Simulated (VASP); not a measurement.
Wanted: the native input for a VASP 6.6.1 run.

- Task: single point
- Functional: PBE
- Dispersion: D3(BJ)
- Potentials or basis: VASP PAW PBE potentials, release 64 (Ta_pv, N, H)
- Cutoff: 520 eV
- k mesh: 9 × 9 × 1
- Occupations: gaussian, width 0.1 eV
- Spin: collinear spin
- Starting moments: [0.0, 0.0, 0.0, 1.0] μB
- Dipole correction: yes
- Further INCAR settings: ALGO = Normal; EDIFF = 1e-06; NBANDS = 26; NELMDL = -8

The structure of Ta2HN lies in POSCAR:

```
Ta2HN
1.0
    3.0708588097      0.0000000000      0.0000000000
   -1.5354294049      2.6594417407      0.0000000000
    0.0000000000      0.0000000000     19.3570194332
Ta N H
2 1 1
Direct
    0.3333333333      0.6666666667      0.3284090020
    0.6666666667      0.3333333333      0.2066433840
    0.0000000000      0.0000000000      0.2675261930
    0.8888888889      0.1111111111      0.4405130378
```

One way to write it, as run:

INCAR

```
ALGO = Normal
DIPOL = 0.5 0.5 0.311
EDIFF = 1E-6
ENCUT = 520
GGA = PE
GGA_COMPAT = False
IDIPOL = 3
ISIF = 2
ISMEAR = 0
ISPIN = 2
IVDW = 12
LASPH = True
LCHARG = False
LDIPOL = True
LMAXMIX = 4
LORBIT = 11
LREAL = False
LWAVE = False
MAGMOM = 0 0 0 1
NBANDS = 26
NELM = 200
NELMDL = -8
PREC = Accurate
SIGMA = 0.1
```

KPOINTS

```
k-points
0
Gamma
  9 9 1
```

Potentials or basis: VASP PAW PBE potentials, release 64 (Ta_pv, N, H).

Run with:

```console
$ cat potpaw_PBE.64/Ta_pv/POTCAR potpaw_PBE.64/N/POTCAR potpaw_PBE.64/H/POTCAR > POTCAR
$ mpirun -np 1 vasp_std > vasp.out
```

Results of the run:

```
Largest force                                         : 2.568 eV/Å
Band gap on the k mesh                                : zero (filled and empty bands overlap)
Net moment                                            : 0.00 μB per cell
Valence electrons inside the program's atomic spheres : Ta 8.86; N 3.78; H 0.39
Dispersion energy per atom                            : -0.246 eV
```

Caveat: spin-orbit coupling is left out, which moves the levels of the heavy elements.

It took 7.1 min on 1 thread of Oxide Virtual Turin-like Processor, with other jobs on the host, peak memory 0.4 GiB.
